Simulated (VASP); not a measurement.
# ZrSnSe4 (an interface model): single point with PBE+D3(BJ)

ZrSnSe4 (an interface model):

```
CELL_PARAMETERS angstrom
3.82385 0.00000 0.00000
-1.91193 3.31155 0.00000
0.00000 0.00000 24.54000
ATOMIC_POSITIONS crystal
Se 0.33333 0.66667 0.30956
Se 0.66667 0.33333 0.43994
Se 0.00000 0.00000 0.56205
Se 0.33333 0.66667 0.68926
Sn 0.00000 0.00000 0.37470
Zr 0.66667 0.33333 0.62571
```

* Program: VASP 6.6.1
* Task: single point
* Functional: PBE
* Dispersion: D3(BJ)
* Potentials or basis: VASP PAW PBE potentials, release 64 (Se, Sn_d, Zr_sv)
* Cutoff: 400 eV
* k mesh: 12 × 12 × 1
* Occupations: gaussian, width 0.04 eV
* Spin: no spin polarisation
* Dipole correction: yes
* Further INCAR settings: ALGO = Normal; EDIFF = 1e-06; NBANDS = 34; NELMDL = -8

The largest force is 0.018 eV/Å. The band gap on the k mesh is 0.46 eV (least direct gap 0.97 eV). The dispersion energy per atom is -0.311 eV.

Forces on the atoms (eV/Å):
```
Se   0.000  0.000 -0.017
Se   0.000  0.000  0.016
Se   0.000  0.000 -0.018
Se   0.000  0.000  0.017
Sn   0.000  0.000  0.000
Zr   0.000  0.000  0.001
```

Levels at points of the mesh, in eV from the valence-band top:
```csv
k point,band 22,band 23,band 24,band 25,band 26,band 27,band 28,band 29
"(0.00, 0.00, 0.00)",-0.26,-0.26,0.00,0.00,1.16,1.16,1.49,1.96
"(0.50, 0.00, 0.00)",-1.47,-1.08,-0.83,-0.51,0.46,0.76,2.58,2.90
```

Run time: 3.7 min on 1 thread of Intel(R) Xeon(R) Platinum 8375C CPU @ 2.90GHz (Ice Lake), on a shared host, peak memory 0.42 GiB.

Caveat: spin-orbit coupling is left out, which moves the levels of the heavy elements.
